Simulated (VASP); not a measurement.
Here is a VASP 6.6.1 calculation.

INCAR

```
SYSTEM = HfGa2Te3
PREC = Accurate ; ENCUT = 600
EDIFF = 1E-6 ; ISMEAR = 0
SIGMA = 0.1 ; LREAL = .False.
LASPH = .True. ; NELM = 60
ALGO = Normal ; ISIF = 3
LWAVE = .False. ; LCHARG = .False.
GGA = PE ; IBRION = 2
NSW = 100 ; EDIFFG = -0.01
```

The input KPOINTS:

```
Automatic mesh
0
Gamma
  6 6 6
  0 0 0
```

The input POSCAR:

```
HfGa2Te3
1.0
    3.9689699244      2.2914858554      3.4618996914
   -3.9689699244      2.2914858554      3.4618996914
    0.0000000000     -4.5829717074      3.4618996937
Hf Ga Te
1 2 3
Direct
    0.0000000000      0.0000000000      0.0000000000
    0.6458162366      0.6458162366      0.6458162366
    0.3541837634      0.3541837634      0.3541837634
    0.0000000000      0.5000000000      0.0000000000
    0.5000000000      0.0000000000      0.0000000000
    0.0000000000      0.0000000000      0.5000000000
```

Potentials or basis: VASP PAW PBE potentials, release 64 (Hf_pv, Ga_d, Te).

Launch:

```console
$ cat potpaw_PBE.64/Hf_pv/POTCAR potpaw_PBE.64/Ga_d/POTCAR potpaw_PBE.64/Te/POTCAR > POTCAR
$ mpirun -np 1 vasp_std > vasp.out
```

(1) What does it give for the relaxed volume?

(2) Predict the relaxed cell.

(3) Estimate the band gap on the k mesh.

(4) What does it give for the space group after relaxing (to 0.1 Å)?

Answers

(1) 31.40 Å³/atom.

(2) a = 5.738 Å, b = 5.738 Å, c = 5.738 Å, α = 87.42°, β = 87.42°, γ = 87.42°.

(3) zero (bands 27 and 28 overlap by 0.33 eV).

(4) R-3m (No. 166).

Caveat: spin-orbit coupling is left out, which moves the levels of the heavy elements.

Timing: the PBE cell relaxation behind this (6 atoms in its input) took 9.7 min of wall time on one MPI rank of Intel Xeon Platinum 8259CL (Skylake/Cascade Lake). The host was shared with other jobs, which can slow a run.
